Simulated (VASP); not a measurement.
Ni2GeO, 4 atoms in the cell. The structure is orthorhombic, space group Cmmm (No. 65). The conventional cell has a = 5.001 Å, b = 6.918 Å, c = 3.427 Å, α = 90.00°, β = 90.00°, γ = 90.00°. Ni (site symmetry m2m) has 2 O at 2.03 Å and 3 Ni at 2.19 to 2.81 Å and 3 Ge at 2.37 to 2.73 Å within 2.9 Å. Within 3.1 Å of Ge (site symmetry mmm) lie 6 Ni at 2.37 to 2.73 Å and 4 O at 3.03 Å. Within 2.7 Å of O (site symmetry mmm) lie 4 Ni at 2.03 Å. The cell was generated, and may not be a known phase.

```yaml
Program: VASP 6.6.1
Task: relaxation of cell and atoms
Functional: PBE
Potentials_or_basis: VASP PAW PBE potentials, release 64 (Ni, Ge_d, O)
Cutoff: 600 eV
k_mesh: 4 × 4 × 4
Occupations: gaussian, width 0.15 eV
Spin: collinear spin, ferromagnetic start
Starting_moments: "[2.0, 2.0, 0.0, 0.0] μB"
Dipole_correction: no
Further_INCAR_settings: ALGO = Normal; EDIFF = 1e-07; IBRION = 2; EDIFFG = -0.08; NSW = 36; ISIF = 3
```

Potentials or basis: VASP PAW PBE potentials, release 64 (Ni, Ge_d, O).

Run with:

```sh
$ cat potpaw_PBE.64/Ni/POTCAR potpaw_PBE.64/Ge_d/POTCAR potpaw_PBE.64/O/POTCAR > POTCAR
$ mpirun -np 1 vasp_std > vasp.out
```

Hardware: 1 thread of Oxide Virtual Turin-like Processor, on a shared host.

**Question.** How long does it take, and how much memory?

**Answer.** It took 8.2 min on 1 thread of Oxide Virtual Turin-like Processor, on a shared host, peak memory 0.23 GiB. Counts: scf iterations 78, k points 21, ion steps 6.
